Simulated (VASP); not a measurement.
# TiO2 (P1) in VASP: single point with r2SCAN

Aim: the single point of TiO2 with r2SCAN.

All numbers are computed with VASP 6.6.1; they aren't measurements. Logs are shortened: lines on timing, memory, paths and dates and some standing lists are left out, and cuts for length are marked.

### 1 The cell of the first run

The typed cell holds 9 atoms: a = 5.454 Å, b = 5.656 Å, c = 6.253 Å, α = 90.89°, β = 91.97°, γ = 120.28°.

### 2 Single point, r2SCAN

POSCAR reads:

```
TiO2
1.0
    5.4528715700     -0.0720351137     -0.0968675772
   -2.7888200235      4.9208424203     -0.0437773801
   -0.1055448758     -0.1160143232      6.2513007340
Ti O
3 6
Direct
    0.4570139757     -0.0108360189      0.3311915138
    0.0049884138      0.4918138959      0.6662925543
    0.5364360668      0.5205908086      0.0024047106
    0.4097096447      0.2317836754      0.1755479921
    0.7271251648      0.1741482618      0.5419924031
    0.8672299859      0.5935803453      0.8877595371
    0.2852132524      0.4424095526      0.7779458701
    0.1390413671      0.7452325409      0.4613095468
    0.5732421290      0.8112769385      0.1555558721
```

INCAR.step1 reads:

```
  PREC = Accurate
  ENCUT = 520
  ISMEAR = 0
  SIGMA = 0.05
  LREAL = False
  LASPH = True
  NELM = 60
  NBANDS = 46
  GGA = PE
  ALGO = Normal
  EDIFF = 1E-4
  LWAVE = True
  LCHARG = False
```

INCAR.step2 reads:

```
  PREC = Accurate
  ENCUT = 520
  EDIFF = 1E-7
  ISMEAR = 0
  SIGMA = 0.05
  LREAL = False
  LASPH = True
  NELM = 60
  ALGO = Normal
  ISIF = 2
  LWAVE = False
  LCHARG = False
  METAGGA = R2SCAN
  LMIXTAU = True
  NBANDS = 46
  ISTART = 1
```

KPOINTS reads:

```
Automatic mesh
0
Gamma
  6 6 4
```

Potentials or basis: VASP PAW PBE potentials, release 64 (Ti_sv, O).

On the command line:

```bash
> cat potpaw_PBE.64/Ti_sv/POTCAR potpaw_PBE.64/O/POTCAR > POTCAR
> cp INCAR.step1 INCAR
> mpirun -np 1 vasp_std > vasp.out
> cp INCAR.step2 INCAR
> mpirun -np 1 vasp_std > vasp.out
```

OUTCAR:

```text
PREC = Accurate
   ENCUT = 520
   EDIFF = 1E-7
   ISMEAR = 0
   LREAL = False
   LASPH = True
   NELM = 60
   ISIF = 2
   METAGGA = R2SCAN
   ISTART = 1

 ion  position               nearest neighbor table
   1  0.457  0.989  0.331-   5 1.81   9 1.81   4 1.81   8 1.81
   2  0.005  0.492  0.666-   5 1.81   7 1.81   6 1.82   8 1.82
   3  0.536  0.521  0.002-   9 1.81   7 1.81   4 1.81   6 1.81
   4  0.410  0.232  0.176-   1 1.81   3 1.81
   5  0.727  0.174  0.542-   2 1.81   1 1.81
   6  0.867  0.594  0.888-   3 1.81   2 1.82
   7  0.285  0.442  0.778-   2 1.81   3 1.81
   8  0.139  0.745  0.461-   1 1.81   2 1.82
   9  0.573  0.811  0.156-   3 1.81   1 1.81

  LATTYP: Found a triclinic cell.
 ALAT       =     5.5342464657
 B/A-ratio  =     1.9963967501
 C/A-ratio  =     1.0220605217
 COS(alpha) =     0.0052692014
 COS(beta)  =     0.5250782389
 COS(gamma) =     0.7048122476

  Lattice vectors:

 A1 = (  -2.6640515465,  -4.8488073066,   0.1406449573)
 A2 = (  -8.0113782407,  -4.6607578697,  -6.0137881995)
 A3 = (   2.7888200235,  -4.9208424203,   0.0437773801)

Analysis of symmetry for initial positions (statically):
=====================================================================
 Subroutine PRICEL returns:
 Original cell was already a primitive cell.

 Routine SETGRP: Setting up the symmetry group for a
 triclinic supercell.

 Subroutine GETGRP returns: Found  1 space group operations
 (whereof  1 operations were pure point group operations)
 out of a pool of  2 trial point group operations.

The static configuration has the point symmetry C_1 .

Analysis of symmetry for dynamics (positions and initial velocities):
=====================================================================
 Subroutine PRICEL returns:
 Original cell was already a primitive cell.

 Routine SETGRP: Setting up the symmetry group for a
 triclinic supercell.

 Subroutine GETGRP returns: Found  1 space group operations
 (whereof  1 operations were pure point group operations)
 out of a pool of  2 trial point group operations.

The dynamic configuration has the point symmetry C_1 .

 Subroutine INISYM returns: Found  1 space group operations
 (whereof  1 operations are pure point group operations),
 and found     1 'primitive' translations

----------------------------------------------------------------------------------------

                                     Primitive cell

  volume of cell :     166.3739

  direct lattice vectors                    reciprocal lattice vectors
     5.452871570 -0.072035114 -0.096867577     0.184864263  0.104814360  0.005066376
    -2.788820024  4.920842420 -0.043777380     0.002774180  0.204823699  0.003848044
    -0.105544876 -0.116014323  6.251300734     0.002884008  0.003058525  0.160072162

  length of vectors
     5.454207618  5.656334830  6.253267939     0.212571197  0.204878626  0.160127353

  position of ions in fractional coordinates (direct lattice)
     0.457013976  0.989163981  0.331191514
     0.004988414  0.491813896  0.666292554
     0.536436067  0.520590809  0.002404711
     0.409709645  0.231783675  0.175547992
     0.727125165  0.174148262  0.541992403
     0.867229986  0.593580345  0.887759537
     0.285213252  0.442409553  0.777945870
     0.139041367  0.745232541  0.461309547
     0.573242129  0.811276939  0.155555872

  ion indices of the primitive-cell ions
   primitive index   ion index
                 1           1
                 2           2
                 3           3
                 4           4
                 5           5
                 6           6
                 7           7
                 8           8
                 9           9

----------------------------------------------------------------------------------------

 KPOINTS: Automatic mesh

Automatic generation of k-mesh.
 Grid dimensions read from file:
 generate k-points for:    6    6    4

 Generating k-lattice:

  Cartesian coordinates                     Fractional coordinates (reciprocal lattice)
     0.030810710  0.017469060  0.000844396     0.166666667 -0.000000000  0.000000000
     0.000462363  0.034137283  0.000641341     0.000000000  0.166666667  0.000000000
     0.000721002  0.000764631  0.040018041     0.000000000 -0.000000000  0.250000000

  Length of vectors
     0.035428533  0.034146438  0.040031838

  Shift w.r.t. Gamma in fractional coordinates (k-lattice)
     0.000000000  0.000000000  0.000000000

 Subroutine IBZKPT returns following result:
 ===========================================

 Found     76 irreducible k-points:

 Following reciprocal coordinates:
            Coordinates               Weight
  0.000000  0.000000  0.000000      1.000000
  0.166667 -0.000000  0.000000      2.000000
  0.333333 -0.000000  0.000000      2.000000
  0.500000  0.000000  0.000000      1.000000
  0.000000  0.166667  0.000000      2.000000
  0.166667  0.166667  0.000000      2.000000
[... 16 lines left out ...]
  0.333333  0.000000  0.250000      2.000000
  0.500000 -0.000000  0.250000      2.000000
 [... further k-points ...]
   k-points           NKPTS =     76   k-points in BZ     NKDIM =     76   number of bands    NBANDS=     46
   number of dos      NEDOS =    301   number of ions     NIONS =      9
   total plane-waves  NPLWV =  84672
   dimension x,y,z NGX =    42 NGY =   42 NGZ =   48
   dimension x,y,z NGXF=    84 NGYF=   84 NGZF=   96
   ions per type =               3   6
   NGX,Y,Z   is equivalent  to a cutoff of  12.80, 12.34, 12.76 a.u.
   NGXF,Y,Z  is equivalent  to a cutoff of  25.60, 24.69, 25.52 a.u.
 SYSTEM =  unknown system
   PREC   = accura    normal or accurate (medium, high low for compatibility)
   ISTART =      1    job   : 0-new  1-cont  2-samecut
   ICHARG =      0    charge: 1-file 2-atom 10-const
   ISPIN  =      1    spin polarized calculation?
   LNONCOLLINEAR =      F non collinear calculations
   LSORBIT =      F    spin-orbit coupling
   LASPH  =      T    aspherical Exc in radial PAW
   ENCUT  =  520.0 eV  38.22 Ry    6.18 a.u.  10.14 10.52 11.63*2*pi/ulx,y,z
   NELM   =     60;   NELMIN=  2; NELMDL=  0     # of ELM steps
   EDIFF  = 0.1E-06   stopping-criterion for ELM
   LREAL  =      F    real-space projection
   EDIFFG = 0.1E-05   stopping-criterion for IOM
   NSW    =      0    number of steps for IOM
   IBRION =     -1    ionic relax: 0-MD 1-quasi-New 2-CG
   NFREE  =      0    steps in history (QN), initial steepest desc. (CG)
   ISIF   =      2    stress and relaxation
   ISYM   =      2    0-nonsym 1-usesym 2-fastsym
   POTIM  = 0.5000    time-step for ionic-motion
   TEBEG  =    0.0;   TEEND  =   0.0 temperature during run
   PSTRESS=    0.0 pullay stress
   NELECT =      72.0000    total number of electrons
   NUPDOWN=      -1.0000    fix difference up-down
   EMIN   =  10.00;   EMAX   =-10.00  energy-range for DOS
   EFERMI =   0.00;   METHOD = LEGACY
   ISMEAR =     0;   SIGMA  =   0.05  broadening in eV -4-tet -1-fermi 0-gaus
   EFERMI_NEDOS =   21; number of points for ismear=-14 and -15
   IALGO  =     38    algorithm
   IMIX   =      4    mixing-type and parameters
     AMIX     =   0.40;   BMIX     =  1.00
     AMIX_MAG =   1.60;   BMIX_MAG =  1.00
  volume/ion in A,a.u.               =      18.49       124.75
  Fermi-wavevector in a.u.,A,eV,Ry     =   1.238294  2.340037 20.862809  1.533373
  Thomas-Fermi vector in A             =   2.372826
   LORBIT       =      0    0 simple, 1 ext, 2 COOP (PROOUT), +10 PAW based schemes
   METAGGA = R2SCAN    functional components
   LHFCALC =     F    Hartree Fock is set to
   AEXX    =    0.0000 exact exchange contribution
   IVDW    =     0    specifies the selected vdW correction
   LEPSILON=     F    determine dielectric tensor
   LRPA    =     F    only Hartree local field effects (RPA)
 non-spin polarized calculation
 Gauss-broadening in eV      SIGMA  =   0.05
  energy-cutoff  :      520.00
  volume of cell :      166.37
 maximum number of plane-waves:      4510
 NGX is ok and might be reduce to    42

 number of electron      71.9999999 magnetization

 Free energy of the ion-electron system (eV)
  ---------------------------------------------------
  ext. energy  EPLUGINS =         0.00000000
  ---------------------------------------------------
  free energy    TOTEN  =      -103.41692313 eV

  energy without entropy =     -103.41692313  energy(sigma->0) =     -103.41692313

 E-fermi :  -1.2006     XC(G=0):  -8.4465

 val. band max:       -1.4529521158   @ k =   0.5000   0.0000   0.0000
 cond. band min:       2.5428240894   @ k =   0.0000   0.0000   0.5000
 fundamental gap:      3.9957762052
 Fermi energy:        -1.2005504474

 k-point     1 :       0.0000    0.0000    0.0000
  band No.  band energies     occupation
      1     -58.9120      2.00000
      2     -58.9009      2.00000
      3     -58.8968      2.00000
      4     -34.3135      2.00000
      5     -34.2802      2.00000
      6     -34.2777      2.00000
[... 38 lines left out ...]
     45       4.5456      0.00000
     46       5.0530      0.00000

 k-point     2 :       0.1667   -0.0000    0.0000
  band No.  band energies     occupation
      1     -58.9112      2.00000
      2     -58.9009      2.00000
      3     -58.8975      2.00000
      4     -34.3127      2.00000
      5     -34.2875      2.00000
      6     -34.2787      2.00000
[... 38 lines left out ...]
     45       4.8270      0.00000
     46       5.0911      0.00000

 k-point     3 :       0.3333   -0.0000    0.0000
  band No.  band energies     occupation
      1     -58.9094      2.00000
      2     -58.9009      2.00000
      3     -58.8993      2.00000
      4     -34.3112      2.00000
      5     -34.2967      2.00000
      6     -34.2823      2.00000
[... 1018 lines left out ...]
     45       4.8801      0.00000
     46       5.0963      0.00000

 k-point    24 :       0.5000   -0.0000    0.2500
  band No.  band energies     occupation
      1     -58.9082      2.00000
      2     -58.9010      2.00000
      3     -58.9005      2.00000
      4     -34.3100      2.00000
      5     -34.3016      2.00000
      6     -34.2800      2.00000
[... 38 lines left out ...]
     45       4.7296      0.00000
     46       5.1715      0.00000

 [... further k-points ...]

------------------------ aborting loop because EDIFF is reached ----------------------------------------

  FORCE on cell =-STRESS in cart. coord.  units (eV):
  Direction    XX          YY          ZZ          XY          YZ          ZX
  --------------------------------------------------------------------------------------
  -------------------------------------------------------------------------------------
  Total        1.0935599      0.6687301     -0.3049564      0.1480204      0.2855985      0.2071052
  in kB       10.5309602      6.4398574     -2.9367244      1.4254331      2.7503077      1.9944185
  external PRESSURE =       4.6780311 kB  Pullay stress =       0.0000000 kB

 VOLUME and BASIS-vectors are now :
 -----------------------------------------------------------------------------
  energy-cutoff  :      520.00
  volume of cell :      166.37
      direct lattice vectors                 reciprocal lattice vectors
     5.452871570 -0.072035114 -0.096867577     0.184864263  0.104814360  0.005066376
    -2.788820024  4.920842420 -0.043777380     0.002774180  0.204823699  0.003848044
    -0.105544876 -0.116014323  6.251300734     0.002884008  0.003058525  0.160072162

 POSITION                                       TOTAL-FORCE (eV/Angst)
 -----------------------------------------------------------------------------------
     -0.30152      4.79618      1.98280        -0.014965     -0.006735     -0.006890
     -1.41470      2.34248      4.14318        -0.002580      0.007089     -0.001601
      1.47303      2.52282     -0.05972         0.006878      0.003111      0.009908
      1.56916      1.09069      1.04757        -0.046300     -0.009050      0.004886
      3.42205      0.74170      3.31010         0.018242     -0.038984      0.031350
      2.97981      2.75545      5.43966         0.035277      0.047417      0.035042
      0.23932      2.06623      4.81618         0.034439     -0.036085     -0.040376
     -1.36883      3.60364      2.83769        -0.058110      0.001197     -0.024883
      0.84689      3.93283      0.88138         0.027120      0.032040     -0.007436
 -----------------------------------------------------------------------------------
    total drift:                               -0.002585      0.002763      0.002731

  FREE ENERGIE OF THE ION-ELECTRON SYSTEM (eV)
  ---------------------------------------------------
  free  energy   TOTEN  =      -103.4169231263 eV

  energy  without entropy=     -103.4169231263  energy(sigma->0) =     -103.41692313
```

Wall time 38 min (1 thread of Oxide Virtual Turin-like, shared host); peak memory 0.54 GiB.

What came out:

```
Free energy            : -103.4169 eV
Pressure               : 0.5 GPa
Largest force          : 0.069 eV/Å
Band gap on the k mesh : 4.00 eV (least direct gap 4.00 eV)
```

Forces in eV/Å, atoms in the order of the input:
```
Ti  -0.015 -0.007 -0.007
Ti  -0.003  0.007 -0.002
Ti   0.007  0.003  0.010
O   -0.046 -0.009  0.005
O    0.018 -0.039  0.031
O    0.035  0.047  0.035
O    0.034 -0.036 -0.040
O   -0.058  0.001 -0.025
O    0.027  0.032 -0.007
```

Stress tensor (GPa, compression positive):
```
 1.05  0.14  0.20
 0.14  0.64  0.28
 0.20  0.28 -0.29
```

Levels at points of the mesh, in eV from the valence-band top:
| k point | band 34 | band 35 | band 36 | band 37 | band 38 | band 39 |
| --- | --- | --- | --- | --- | --- | --- |
| (0.00, 0.00, 0.00) | -0.38 | -0.30 | -0.20 | 4.03 | 4.57 | 4.61 |
| (0.50, 0.00, 0.00) | -0.82 | -0.20 | 0.00 | 4.24 | 4.26 | 4.61 |
| (0.00, 0.50, 0.00) | -0.83 | -0.26 | -0.09 | 4.23 | 4.26 | 4.61 |
| (0.50, 0.50, 0.00) | -0.83 | -0.23 | -0.06 | 4.25 | 4.27 | 4.60 |
| (0.00, 0.00, 0.50) | -0.09 | -0.05 | -0.01 | 4.00 | 4.37 | 4.52 |
| (0.50, 0.00, 0.50) | -0.50 | -0.31 | -0.20 | 4.49 | 4.72 | 4.75 |
| (0.00, 0.50, 0.50) | -0.54 | -0.32 | -0.28 | 4.53 | 4.73 | 4.83 |
| (0.50, 0.50, 0.50) | -0.50 | -0.32 | -0.25 | 4.53 | 4.70 | 4.82 |

Caveat: the PAW data sets were made with another functional, which shifts forces and pressure a little. A k mesh can miss the band edges.
